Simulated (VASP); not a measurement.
# Au (I4_1/amd) in VASP: single point with PBE

Aim: the single point of Au with PBE.

All numbers are computed with VASP 6.6.1; they aren't measurements. Logs are shortened: lines on timing, memory, paths and dates and some standing lists are left out, and cuts for length are marked.

**1. The cell of the first run**

The structure is tetragonal, space group I4_1/amd (No. 141). The conventional cell has a = 4.453 Å, b = 4.453 Å, c = 2.340 Å, α = 90.00°, β = 90.00°, γ = 90.00°. Within 3.0 Å of Au (site symmetry -4m2) lie 10 Au at 2.30 to 2.83 Å.

**2. Single point, PBE**

File INCAR:

```
PREC = Accurate
ENCUT = 540
EDIFF = 1E-6
ISMEAR = -1
SIGMA = 0.1
LREAL = False
LASPH = True
NELM = 120
ALGO = Normal
ISIF = 2
LWAVE = False
LCHARG = False
GGA = PE
NBANDS = 26
GGA_COMPAT = False
```

File KPOINTS:

```
Automatic mesh
0
Gamma
  18 18 18
```

File POSCAR:

```
Au
1.0
   -2.2264667146      2.2264667146      1.1699714814
    2.2264667146     -2.2264667146      1.1699714814
    2.2264667146      2.2264667146     -1.1699714814
Au
2
Direct
   -0.3750000000     -0.1250000000     -0.2500000000
    0.3750000000      0.1250000000      0.2500000000
```

Potentials or basis: VASP PAW PBE potentials, release 64 (Au_sv_GW).

Run with:

```console
$ cat potpaw_PBE.64/Au_sv_GW/POTCAR > POTCAR
$ mpirun -np 1 vasp_std > vasp.out
```

OUTCAR:

```text
PREC = Accurate
   ENCUT = 540
   EDIFF = 1E-6
   ISMEAR = -1
   LREAL = False
   LASPH = True
   NELM = 120
   ISIF = 2
   GGA = PE

 ion  position               nearest neighbor table
   1  0.625  0.875  0.750-   2 2.30   2 2.30   2 2.30   2 2.30   2 2.83   2 2.83   2 2.83   2 2.83

   2  0.375  0.125  0.250-   1 2.30   1 2.30   1 2.30   1 2.30   1 2.83   1 2.83   1 2.83   1 2.83

  LATTYP: Found a body centered tetragonal cell.
 ALAT       =     4.4529334292
 C/A-ratio  =     0.5254834818

  Lattice vectors:

 A1 = (  -2.2264667146,   2.2264667146,   1.1699714814)
 A2 = (   2.2264667146,  -2.2264667146,   1.1699714814)
 A3 = (   2.2264667146,   2.2264667146,  -1.1699714814)

Analysis of symmetry for initial positions (statically):
=====================================================================
 Subroutine PRICEL returns:
 Original cell was already a primitive cell.

 Routine SETGRP: Setting up the symmetry group for a
 body centered tetragonal supercell.

 Subroutine GETGRP returns: Found 16 space group operations
 (whereof  4 operations were pure point group operations)
 out of a pool of 16 trial point group operations.

The static configuration has the point symmetry C_2h.
 The point group associated with its full space group is D_4h.

Analysis of symmetry for dynamics (positions and initial velocities):
=====================================================================
 Subroutine PRICEL returns:
 Original cell was already a primitive cell.

 Routine SETGRP: Setting up the symmetry group for a
 body centered tetragonal supercell.

 Subroutine GETGRP returns: Found 16 space group operations
 (whereof  4 operations were pure point group operations)
 out of a pool of 16 trial point group operations.

The dynamic configuration has the point symmetry C_2h.
 The point group associated with its full space group is D_4h.

 Subroutine INISYM returns: Found 16 space group operations
 (whereof  4 operations are pure point group operations),
 and found     1 'primitive' translations

----------------------------------------------------------------------------------------

                                     Primitive cell

  volume of cell :      23.1989

  direct lattice vectors                    reciprocal lattice vectors
    -2.226466715  2.226466715  1.169971481     0.000000000  0.224571064  0.427360844
     2.226466715 -2.226466715  1.169971481     0.224571064  0.000000000  0.427360844
     2.226466715  2.226466715 -1.169971481     0.224571064  0.224571064  0.000000000

  length of vectors
     3.359038751  3.359038751  3.359038751     0.482772673  0.482772673  0.317591445

  position of ions in fractional coordinates (direct lattice)
     0.625000000  0.875000000  0.750000000
     0.375000000  0.125000000  0.250000000

  ion indices of the primitive-cell ions
   primitive index   ion index
                 1           1
                 2           2

----------------------------------------------------------------------------------------

 KPOINTS: Automatic mesh

Automatic generation of k-mesh.
 Grid dimensions read from file:
 generate k-points for:   18   18   18

 Generating k-lattice:

  Cartesian coordinates                     Fractional coordinates (reciprocal lattice)
     0.000000000  0.012476170  0.023742269     0.055555556  0.000000000 -0.000000000
     0.012476170  0.000000000  0.023742269     0.000000000  0.055555556 -0.000000000
     0.012476170  0.012476170  0.000000000     0.000000000  0.000000000  0.055555556

  Length of vectors
     0.026820704  0.026820704  0.017643969

  Shift w.r.t. Gamma in fractional coordinates (k-lattice)
     0.000000000  0.000000000  0.000000000

 Subroutine IBZKPT returns following result:
 ===========================================

 Found    480 irreducible k-points:

 Following reciprocal coordinates:
            Coordinates               Weight
  0.000000  0.000000  0.000000      1.000000
  0.055556 -0.000000  0.000000      8.000000
  0.111111 -0.000000  0.000000      8.000000
  0.166667 -0.000000  0.000000      8.000000
  0.222222  0.000000  0.000000      8.000000
  0.277778 -0.000000  0.000000      8.000000
[... 16 lines left out ...]
 -0.277778  0.055556 -0.000000     16.000000
 -0.222222  0.055556  0.000000     16.000000
 [... further k-points ...]
   k-points           NKPTS =    480   k-points in BZ     NKDIM =    480   number of bands    NBANDS=     26
   number of dos      NEDOS =    301   number of ions     NIONS =      2
   total plane-waves  NPLWV =  21952
   dimension x,y,z NGX =    28 NGY =   28 NGZ =   28
   dimension x,y,z NGXF=    56 NGYF=   56 NGZF=   56
   ions per type =               2
   NGX,Y,Z   is equivalent  to a cutoff of  13.86, 13.86, 13.86 a.u.
   NGXF,Y,Z  is equivalent  to a cutoff of  27.72, 27.72, 27.72 a.u.
 SYSTEM =  unknown system
   PREC   = accura    normal or accurate (medium, high low for compatibility)
   ISTART =      0    job   : 0-new  1-cont  2-samecut
   ICHARG =      2    charge: 1-file 2-atom 10-const
   ISPIN  =      1    spin polarized calculation?
   LNONCOLLINEAR =      F non collinear calculations
   LSORBIT =      F    spin-orbit coupling
   LASPH  =      T    aspherical Exc in radial PAW
   ENCUT  =  540.0 eV  39.69 Ry    6.30 a.u.   6.36  6.36  6.36*2*pi/ulx,y,z
   NELM   =    120;   NELMIN=  2; NELMDL= -5     # of ELM steps
   EDIFF  = 0.1E-05   stopping-criterion for ELM
   LREAL  =      F    real-space projection
   EDIFFG = 0.1E-04   stopping-criterion for IOM
   NSW    =      0    number of steps for IOM
   IBRION =     -1    ionic relax: 0-MD 1-quasi-New 2-CG
   NFREE  =      0    steps in history (QN), initial steepest desc. (CG)
   ISIF   =      2    stress and relaxation
   ISYM   =      2    0-nonsym 1-usesym 2-fastsym
   POTIM  = 0.5000    time-step for ionic-motion
   TEBEG  =    0.0;   TEEND  =   0.0 temperature during run
   PSTRESS=    0.0 pullay stress
   NELECT =      38.0000    total number of electrons
   NUPDOWN=      -1.0000    fix difference up-down
   EMIN   =  10.00;   EMAX   =-10.00  energy-range for DOS
   EFERMI =   0.00;   METHOD = LEGACY
   ISMEAR =    -1;   SIGMA  =   0.10  broadening in eV -4-tet -1-fermi 0-gaus
   EFERMI_NEDOS =   21; number of points for ismear=-14 and -15
   IALGO  =     38    algorithm
   IMIX   =      4    mixing-type and parameters
     AMIX     =   0.40;   BMIX     =  1.00
     AMIX_MAG =   1.60;   BMIX_MAG =  1.00
  volume/ion in A,a.u.               =      11.60        78.28
  Fermi-wavevector in a.u.,A,eV,Ry     =   1.929805  3.646803 50.670111  3.724148
  Thomas-Fermi vector in A             =   2.962174
   LORBIT       =      0    0 simple, 1 ext, 2 COOP (PROOUT), +10 PAW based schemes
   GGA     = PE    functional components
   LHFCALC =     F    Hartree Fock is set to
   AEXX    =    0.0000 exact exchange contribution
   IVDW    =     0    specifies the selected vdW correction
   LEPSILON=     F    determine dielectric tensor
   LRPA    =     F    only Hartree local field effects (RPA)
 non-spin polarized calculation
  energy-cutoff  :      540.00
  volume of cell :       23.20
 maximum number of plane-waves:       680
 NGX is ok and might be reduce to    28

 number of electron      37.9999992 magnetization

 Free energy of the ion-electron system (eV)
  ---------------------------------------------------
  ext. energy  EPLUGINS =         0.00000000
  ---------------------------------------------------
  free energy    TOTEN  =         2.92985475 eV

  energy without entropy =        2.94278007  energy(sigma->0) =        2.93631741

 E-fermi :  16.3834     XC(G=0): -15.8973

 val. band max:       16.3761049359   @ k =  -0.3333   0.5000   0.1111
 cond. band min:      16.3879680173   @ k =  -0.3889  -0.3889   0.1667
 fundamental gap:      0.0118630814
 Fermi energy:        16.3833680734

 k-point     1 :       0.0000    0.0000    0.0000
  band No.  band energies     occupation
      1     -91.2461      2.00000
      2     -91.0350      2.00000
      3     -43.2258      2.00000
      4     -43.2258      2.00000
      5     -42.1162      2.00000
      6     -42.1016      2.00000
[... 18 lines left out ...]
     25      32.9673      0.00000
     26      40.2870      0.00000

 k-point     2 :       0.0556   -0.0000    0.0000
  band No.  band energies     occupation
      1     -91.2422      2.00000
      2     -91.0340      2.00000
      3     -43.2224      2.00000
      4     -43.2125      2.00000
      5     -42.1605      2.00000
      6     -42.1382      2.00000
[... 18 lines left out ...]
     25      32.8833      0.00000
     26      38.8886      0.00000

 k-point     3 :       0.1111   -0.0000    0.0000
  band No.  band energies     occupation
      1     -91.2312      2.00000
      2     -91.0309      2.00000
      3     -43.2126      2.00000
      4     -43.1743      2.00000
      5     -42.2650      2.00000
      6     -42.2412      2.00000
[... 18 lines left out ...]
     25      33.4415      0.00000
     26      36.6365      0.00000

 k-point     4 :       0.1667   -0.0000    0.0000
  band No.  band energies     occupation
      1     -91.2139      2.00000
      2     -91.0265      2.00000
      3     -43.1974      2.00000
      4     -43.1171      2.00000
      5     -42.4215      2.00000
      6     -42.3894      2.00000
[... 18 lines left out ...]
     25      34.5298      0.00000
     26      34.8483      0.00000
[... 496 lines left out ...]
      1     -91.1614      2.00000
      2     -91.0238      2.00000
      3     -43.1618      2.00000
      4     -42.9830      2.00000
      5     -42.8242      2.00000
      6     -42.6518      2.00000
[... 18 lines left out ...]
     25      33.8451      0.00000
     26      35.7358      0.00000

 k-point    23 :      -0.2778    0.0556   -0.0000
  band No.  band energies     occupation
      1     -91.1857      2.00000
      2     -91.0280      2.00000
      3     -43.1801      2.00000
      4     -42.9993      2.00000
      5     -42.6340      2.00000
      6     -42.5405      2.00000
[... 18 lines left out ...]
     25      34.0828      0.00000
     26      35.3582      0.00000

 k-point    24 :      -0.2222    0.0556    0.0000
  band No.  band energies     occupation
      1     -91.2081      2.00000
      2     -91.0322      2.00000
      3     -43.1972      2.00000
      4     -43.0663      2.00000
      5     -42.4481      2.00000
      6     -42.3830      2.00000
[... 18 lines left out ...]
     25      34.0659      0.00000
     26      34.9711      0.00000

 [... further k-points ...]

------------------------ aborting loop because EDIFF is reached ----------------------------------------

  FORCE on cell =-STRESS in cart. coord.  units (eV):
  Direction    XX          YY          ZZ          XY          YZ          ZX
  --------------------------------------------------------------------------------------
  -------------------------------------------------------------------------------------
  Total       39.1885300     39.1885300     39.1960266     -0.0000000      0.0000000      0.0000000
  in kB     2706.4616276   2706.4616276   2706.9793632     -0.0000000      0.0000000      0.0000000
  external PRESSURE =    2706.6342061 kB  Pullay stress =       0.0000000 kB

 VOLUME and BASIS-vectors are now :
 -----------------------------------------------------------------------------
  energy-cutoff  :      540.00
  volume of cell :       23.20
      direct lattice vectors                 reciprocal lattice vectors
    -2.226466715  2.226466715  1.169971481     0.000000000  0.224571064  0.427360844
     2.226466715 -2.226466715  1.169971481     0.224571064  0.000000000  0.427360844
     2.226466715  2.226466715 -1.169971481     0.224571064  0.224571064  0.000000000

 POSITION                                       TOTAL-FORCE (eV/Angst)
 -----------------------------------------------------------------------------------
      2.22647      1.11323      0.87748        -0.000000     -0.000000     -0.000000
      0.00000      1.11323      0.29249         0.000000      0.000000      0.000000
 -----------------------------------------------------------------------------------
    total drift:                               -0.000000      0.000000     -0.000000

  FREE ENERGIE OF THE ION-ELECTRON SYSTEM (eV)
  ---------------------------------------------------
  free  energy   TOTEN  =         2.9298547493 eV

  energy  without entropy=        2.9427800733  energy(sigma->0) =        2.93631741
```

Wall time 7.2 min (1 thread of Intel Xeon Platinum 8259CL at 2.50GHz (Skylake/Cascade Lake), shared host); peak memory 0.37 GiB.

What came out:

| Item | Value |
| --- | --- |
| Free energy | 2.9299 eV |
| Pressure | 270.7 GPa |
| Band gap on the k mesh | zero (bands 19 and 20 overlap by 8.00 eV) |

Caveat: the cell stands under pressure; spin-orbit coupling is left out, which moves the levels of the heavy elements.
